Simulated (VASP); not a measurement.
Here is a VASP 6.6.1 calculation.

File INCAR:

```
ALGO     = Fast           # electronic algorithm
EDIFF    = 1E-6           # SCF threshold, eV
ENCUT    = 520            # plane-wave cutoff, eV
GGA      = PE             # functional
ISIF     = 2              # what is computed and relaxed
ISMEAR   = 1              # smearing method
LASPH    = True           # aspherical terms in the spheres
LCHARG   = False          # write CHGCAR
LREAL    = False          # projectors in reciprocal space
LWAVE    = False          # write WAVECAR
NBANDS   = 26             # bands
NELM     = 80             # most SCF steps
PREC     = Accurate       # precision mode
SIGMA    = 0.05           # smearing width, eV
```

Contents of KPOINTS:

```
k-points
0
Gamma
  7 7 7
```

File POSCAR:

```
Cs3Pt
1.0
    5.7776530000      0.0000000000      0.0000000000
    0.0000000000      5.7776530000      0.0000000000
    0.0000000000      0.0000000000      5.7776530000
Pt Cs
1 3
Direct
    0.5000000000      0.5000000000      0.5000000000
    0.5000000000      0.0000000000      0.0000000000
    0.0000000000      0.5000000000      0.0000000000
    0.0000000000      0.0000000000      0.5000000000
```

Potentials or basis: VASP PAW PBE potentials, release 64 (Pt, Cs_sv).

The run is started by

```console
$ cat potpaw_PBE.64/Pt/POTCAR potpaw_PBE.64/Cs_sv/POTCAR > POTCAR
$ mpirun -np 1 vasp_std > vasp.out
```

Task: Predict the pressure.

Result: -0.3 GPa.

Task: Estimate the band gap on the k mesh.

Result: Zero (an odd number of electrons rules out a gap without spin polarisation).

Caveat: spin-orbit coupling is left out, which moves the levels of the heavy elements.

A run of the PBE single point behind this (4 atoms in its input) took 72 s of wall time on one MPI rank of Intel Xeon Platinum 8488C (Sapphire Rapids). The host was shared with other jobs.
